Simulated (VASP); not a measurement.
Wanted: the native input for a VASP 6.6.1 run.

```
Task                   : single point
Functional             : PBEsol
Potentials or basis    : VASP PAW PBE potentials, release 64 (Ru_pv)
Cutoff                 : 500 eV
k mesh                 : 9 × 6 × 15
Occupations            : gaussian, width 0.1 eV
Spin                   : no spin polarisation
Dipole correction      : no
Further INCAR settings : ALGO = Normal; EDIFF = 1e-06; NBANDS = 36
```

The structure of Ru lies in POSCAR:

```
Ru
1.0
    4.0007768068      0.0000000000      0.0000000000
    0.0000000000      5.6579528202      0.0000000000
    0.0000000000      1.4144882051      2.3436271797
Ru
4
Direct
    0.2500000000      0.1666666667      0.3333333333
    0.2500000000      0.6666666667      0.3333333333
    0.7500000000      0.3333333333      0.6666666667
    0.7500000000      0.8333333333      0.6666666667
```

These files were run (other wordings do the same):

INCAR

```
  ALGO = Normal
  EDIFF = 1E-6
  ENCUT = 500
  GGA = PS
  GGA_COMPAT = False
  ISIF = 2
  ISMEAR = 0
  LASPH = True
  LCHARG = False
  LREAL = False
  LWAVE = False
  NBANDS = 36
  NELM = 120
  PREC = Accurate
  SIGMA = 0.1
```

KPOINTS

```
k-points
0
Gamma
  9 6 15
```

Potentials or basis: VASP PAW PBE potentials, release 64 (Ru_pv).

The run is started by

```sh
$ cat potpaw_PBE.64/Ru_pv/POTCAR > POTCAR
$ mpirun -np 1 vasp_std > vasp.out
```

It gave:

```yaml
Pressure: 6.1 GPa
Largest_force: 0.176 eV/Å
Band_gap_on_the_k_mesh: zero (bands 28 and 29 overlap by 2.10 eV)
```

Caveat: the stress differs along the axes, from -14 to 32 GPa; the PAW data sets were made with another functional, which shifts forces and pressure a little.

Wall time 6.7 min on 1 thread of Oxide Virtual Turin-like Processor, on a shared host, peak memory 0.35 GiB.
